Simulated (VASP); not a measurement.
YbIr: single point with r2SCAN

YbIr:

```
Yb Ir
1.0
     0.00000    2.49568    2.49568
     2.49568    0.00000    2.49568
     2.49568    2.49568    0.00000
Yb Ir
1 1
Direct
  0.00000 0.00000 0.00000
  0.50000 0.50000 0.50000
```

```
Program             : VASP 6.6.1
Task                : single point
Functional          : r2SCAN
Potentials or basis : VASP PAW PBE potentials, release 64 (Yb, Ir)
Cutoff              : 800 eV
k mesh              : 8 × 8 × 8
Occupations         : fermi-dirac, width 0.1 eV
Spin                : no spin polarisation
```

```
Pressure               : 67.1 GPa
Band gap on the k mesh : zero (an odd number of electrons rules out a gap without spin polarisation)
```

Levels at points of the mesh, in eV from the Fermi level:
| k point | band 14 | band 15 | band 16 | band 17 | band 18 | band 19 | band 20 | band 21 |
| --- | --- | --- | --- | --- | --- | --- | --- | --- |
| (0.00, 0.00, 0.00) | -0.86 | -0.73 | -0.73 | -0.73 | 8.73 | 8.73 | 8.73 | 9.27 |
| (0.50, 0.00, 0.00) | -0.28 | -0.28 | 0.32 | 0.32 | 1.78 | 2.63 | 2.63 | 7.28 |
| (0.50, 0.50, 0.00) | -0.86 | -0.80 | -0.80 | -0.65 | 1.99 | 7.92 | 8.47 | 8.47 |

It took 6.4 min on 1 thread of Intel Xeon 8481C, on a shared host, peak memory 0.28 GiB.

Caveat: the cell stands under pressure; the PAW data sets were made with another functional, which shifts forces and pressure a little; spin-orbit coupling is left out, which moves the levels of the heavy elements. Spin polarisation is off, so any magnetic state and its effect on volume and gap are missing.
